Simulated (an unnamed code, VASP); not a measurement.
# One calculation of SnO, two programs

```
Sn O
1.0
     3.82016    0.00000    0.00000
     0.00000    3.82016    0.00000
     0.00000    0.00000   22.22608
Sn O
4 4
Direct
  0.75000 0.25000 0.20246
  0.25000 0.75000 0.30878
  0.37500 0.87500 0.48875
  0.87500 0.37500 0.59507
  0.25000 0.25000 0.25562
  0.75000 0.75000 0.25562
  0.87500 0.87500 0.54191
  0.37500 0.37500 0.54191
```

Alike in both runs: task single point; functional PBE; dispersion D3(BJ); k mesh 7 × 7 × 1; occupations gaussian, width 0.05 eV; no spin polarisation.

|  | VASP | unnamed code |
| --- | --- | --- |
| version | VASP 6.6.1 | unnamed code |
| potentials or method | VASP PAW PBE potentials, release 64 (Sn_d, O) | scalar-relativistic, plane waves, PAW |
| plane-wave cutoff (eV) | 520 | 420 |
| valence electrons in the cell | 80 | 80 |

The unnamed code gave:

```
gap on the k mesh at the Fermi level (eV) : 2.30
least direct gap on the mesh (eV)         : 2.54
rms of the force components (eV/Å)        : 0.039
```

Estimate VASP's values.

gap on the k mesh at the Fermi level (eV): 2.29; least direct gap on the mesh (eV): 2.50; rms of the force components (eV/Å): 0.031.

How long it took:

- unnamed code: 15 s of wall time on 2 threads of an Intel Xeon Platinum 8259CL (Skylake/Cascade Lake), started by `dft run input.yaml --threads 2 --pin off --max-ram 6144MiB --backend cpu --events-out ev --progress --plain --runs-dir out`.

Each time is that of a single run on a shared host, so it is rough. A time includes anything else that the run computed. The unnamed code was a development build. These times show the scale of the cost.
